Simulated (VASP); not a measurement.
# Fe2O (Pn-3m) in VASP: further runs

Fe2O is run at these levels: PBE; tasks: single point, relaxation of cell and atoms.

All numbers are computed with VASP 6.6.1; they aren't measurements. Logs are shortened: lines on timing, memory, paths and dates and some standing lists are left out, and cuts for length are marked.

## (1) The cell of the first run

It takes space group Pn-3m (No. 224, cubic). Conventional cell: a = 4.266 Å, b = 4.266 Å, c = 4.266 Å, α = 90.00°, β = 90.00°, γ = 90.00°. Fe (site symmetry -3m) has 2 O at 1.85 Å within 2.5 Å. Within 2.5 Å of O (site symmetry -43m) lie 4 Fe at 1.85 Å.

The cell was generated, and may not be a known phase.

## (2) Single point, PBE, collinear spin, ferromagnetic start

File INCAR:

```
PREC = Accurate
ENCUT = 520
EDIFF = 1E-7
ISMEAR = 0
SIGMA = 0.1
LREAL = F
LASPH = T
NELM = 150
ALGO = Normal
ISIF = 2
LWAVE = F
LCHARG = F
ISPIN = 2
MAGMOM = 4 4 4 4 0 0
LORBIT = 11
LMAXMIX = 4
GGA = PE
NBANDS = 35
```

File KPOINTS:

```
regular mesh
0
Gamma
  4 4 4
```

File POSCAR:

```
Fe2O
1.0
    4.2664070473      0.0000000000      0.0000000000
    0.0000000000      4.2664070473      0.0000000000
    0.0000000000      0.0000000000      4.2664070473
Fe O
4 2
Direct
    0.2500000000      0.2500000000      0.2500000000
    0.2500000000      0.7500000000      0.7500000000
    0.7500000000      0.7500000000      0.2500000000
    0.7500000000      0.2500000000      0.7500000000
    0.0000000000      0.0000000000      0.0000000000
    0.5000000000      0.5000000000      0.5000000000
```

Potentials or basis: VASP PAW PBE potentials, release 64 (Fe, O).

Run with:

```bash
> cat potpaw_PBE.64/Fe/POTCAR potpaw_PBE.64/O/POTCAR > POTCAR
> mpirun -np 1 vasp_std > vasp.out
```

OUTCAR:

```text
PREC = Accurate
   ENCUT = 520
   EDIFF = 1E-7
   ISMEAR = 0
   LREAL = F
   LASPH = T
   NELM = 150
   ISIF = 2
   ISPIN = 2
   LORBIT = 11
   GGA = PE

 ion  position               nearest neighbor table
   1  0.250  0.250  0.250-   5 1.85   6 1.85   4 3.02   2 3.02   3 3.02   2 3.02   4 3.02   2 3.02
                             3 3.02   2 3.02   3 3.02   4 3.02   4 3.02   3 3.02
   2  0.250  0.750  0.750-   5 1.85   6 1.85   4 3.02   1 3.02   3 3.02   1 3.02   3 3.02   1 3.02
                             4 3.02   1 3.02   3 3.02   4 3.02   3 3.02   4 3.02
   3  0.750  0.750  0.250-   5 1.85   6 1.85   4 3.02   1 3.02   2 3.02   2 3.02   4 3.02   1 3.02
                             4 3.02   4 3.02   1 3.02   2 3.02   2 3.02   1 3.02
   4  0.750  0.250  0.750-   5 1.85   6 1.85   3 3.02   1 3.02   2 3.02   1 3.02   3 3.02   2 3.02
                             3 3.02   3 3.02   1 3.02   2 3.02   1 3.02   2 3.02
   5  0.000  0.000  0.000-   1 1.85   2 1.85   3 1.85   4 1.85
   6  0.500  0.500  0.500-   1 1.85   2 1.85   3 1.85   4 1.85

  LATTYP: Found a simple cubic cell.
 ALAT       =     4.2664070473

  Lattice vectors:

 A1 = (   4.2664070473,   0.0000000000,   0.0000000000)
 A2 = (   0.0000000000,   4.2664070473,   0.0000000000)
 A3 = (   0.0000000000,   0.0000000000,   4.2664070473)

Analysis of symmetry for initial positions (statically):
=====================================================================
 Subroutine PRICEL returns:
 Original cell was already a primitive cell.

 Routine SETGRP: Setting up the symmetry group for a
 simple cubic supercell.

 Subroutine GETGRP returns: Found 48 space group operations
 (whereof 24 operations were pure point group operations)
 out of a pool of 48 trial point group operations.

The static configuration has the point symmetry T_d .
 The point group associated with its full space group is O_h .

Analysis of symmetry for dynamics (positions and initial velocities):
=====================================================================
 Subroutine PRICEL returns:
 Original cell was already a primitive cell.

 Routine SETGRP: Setting up the symmetry group for a
 simple cubic supercell.

 Subroutine GETGRP returns: Found 48 space group operations
 (whereof 24 operations were pure point group operations)
 out of a pool of 48 trial point group operations.

The dynamic configuration has the point symmetry T_d .
 The point group associated with its full space group is O_h .

Analysis of structural, dynamic, and magnetic symmetry:
=====================================================================
 Subroutine PRICEL returns:
 Original cell was already a primitive cell.

 Routine SETGRP: Setting up the symmetry group for a
 simple cubic supercell.
[... 141 lines left out ...]
  ---------------------------------------------------
  ext. energy  EPLUGINS =         0.00000000
  ---------------------------------------------------
  free energy    TOTEN  =       -45.03374915 eV

  energy without entropy =      -45.01875898  energy(sigma->0) =      -45.02625406

 E-fermi :   4.3333     XC(G=0): -11.2660

 val. band max:        4.2692804116   @ k =   0.2500   0.0000   0.0000
 cond. band min:       4.3673230165   @ k =   0.5000   0.5000   0.2500
 fundamental gap:      0.0980426049
 Fermi energy:         4.3332881362

 spin component 1

 k-point     1 :       0.0000    0.0000    0.0000
  band No.  band energies     occupation
      1     -17.0159      1.00000
      2     -16.0591      1.00000
      3      -4.1456      1.00000
      4      -4.1456      1.00000
      5      -4.1456      1.00000
      6      -1.3761      1.00000
[... 359 lines left out ...]
     33       9.5396      0.00000
     34       9.5396      0.00000
 Fermi energy:         4.3332881362

 spin component 2

 k-point     1 :       0.0000    0.0000    0.0000
  band No.  band energies     occupation
      1     -16.7338      1.00000
      2     -15.8044      1.00000
      3      -3.4067      1.00000
      4      -3.4067      1.00000
      5      -3.4067      1.00000
      6      -1.0844      1.00000
[... 359 lines left out ...]
     33      10.7731      0.00000
     34      10.7732      0.00000
 [bands above 34 left out]

------------------------ aborting loop because EDIFF is reached ----------------------------------------

  FORCE on cell =-STRESS in cart. coord.  units (eV):
  Direction    XX          YY          ZZ          XY          YZ          ZX
  --------------------------------------------------------------------------------------
  -------------------------------------------------------------------------------------
  Total        0.6441034      0.6441034      0.6441034     -0.0000000     -0.0000000     -0.0000000
  in kB       13.2886021     13.2886021     13.2886021     -0.0000000     -0.0000000     -0.0000000
  external PRESSURE =      13.2886021 kB  Pullay stress =       0.0000000 kB

 VOLUME and BASIS-vectors are now :
 -----------------------------------------------------------------------------
  energy-cutoff  :      520.00
  volume of cell :       77.66
      direct lattice vectors                 reciprocal lattice vectors
     4.266407047  0.000000000  0.000000000     0.234389262  0.000000000  0.000000000
     0.000000000  4.266407047  0.000000000     0.000000000  0.234389262  0.000000000
     0.000000000  0.000000000  4.266407047     0.000000000  0.000000000  0.234389262

 POSITION                                       TOTAL-FORCE (eV/Angst)
 -----------------------------------------------------------------------------------
      1.06660      1.06660      1.06660         0.000000      0.000000      0.000000
      1.06660      3.19981      3.19981        -0.000000     -0.000000     -0.000000
      3.19981      3.19981      1.06660        -0.000000      0.000000      0.000000
      3.19981      1.06660      3.19981         0.000000      0.000000      0.000000
      0.00000      0.00000      0.00000        -0.000000     -0.000000      0.000000
      2.13320      2.13320      2.13320        -0.000000     -0.000000      0.000000
 -----------------------------------------------------------------------------------
    total drift:                               -0.000000      0.000000      0.000000

  FREE ENERGIE OF THE ION-ELECTRON SYSTEM (eV)
  ---------------------------------------------------
  free  energy   TOTEN  =       -45.0337491473 eV

  energy  without entropy=      -45.0187589816  energy(sigma->0) =      -45.02625406

 total charge

# of ion       s       p       d       tot
------------------------------------------
    1        0.403   0.421   6.182   7.007
    2        0.403   0.421   6.182   7.007
    3        0.403   0.421   6.182   7.007
    4        0.403   0.421   6.182   7.007
    5        1.559   3.543   0.000   5.102
    6        1.559   3.543   0.000   5.102
--------------------------------------------------
tot          4.730   8.771  24.730  38.232

 magnetization (x)

# of ion       s       p       d       tot
------------------------------------------
    1        0.037  -0.011   2.915   2.941
    2        0.037  -0.011   2.915   2.941
    3        0.037  -0.011   2.915   2.941
    4        0.037  -0.011   2.915   2.941
    5       -0.001   0.113   0.000   0.112
    6       -0.001   0.113   0.000   0.112
--------------------------------------------------
tot          0.148   0.182  11.660  11.990
```

stdout:

```text
POSCAR found type information on POSCAR FeO
 POSCAR found :  2 types and       6 ions
 scaLAPACK will be used
 LDA part: xc-table for (Slater+PW92), standard interpolation
 POSCAR, INCAR and KPOINTS ok, starting setup
 FFT: planning ... GRIDC
 FFT: planning ... GRID_SOFT
 FFT: planning ... GRID
 WAVECAR not read
 entering main loop
```

Run time: 29 s. Hardware: 1 thread of Intel Xeon 6975P-C (Granite Rapids), shared host; peak memory 0.22 GiB.

Results:

```yaml
Free_energy: -45.0337 eV
Pressure: 1.3 GPa
Net_moment: 11.86 μB per cell
Site_moments: Fe +2.94; O +0.11 μB
Valence_electrons_inside_the_program's_atomic_spheres: Fe 7.01; O 5.10
```

Caveat: the k points lie up to 0.37 Å⁻¹ apart; the run started ferromagnetic, and an antiferromagnetic order may lie lower in energy.

(Part 1 of 2 ends here.)
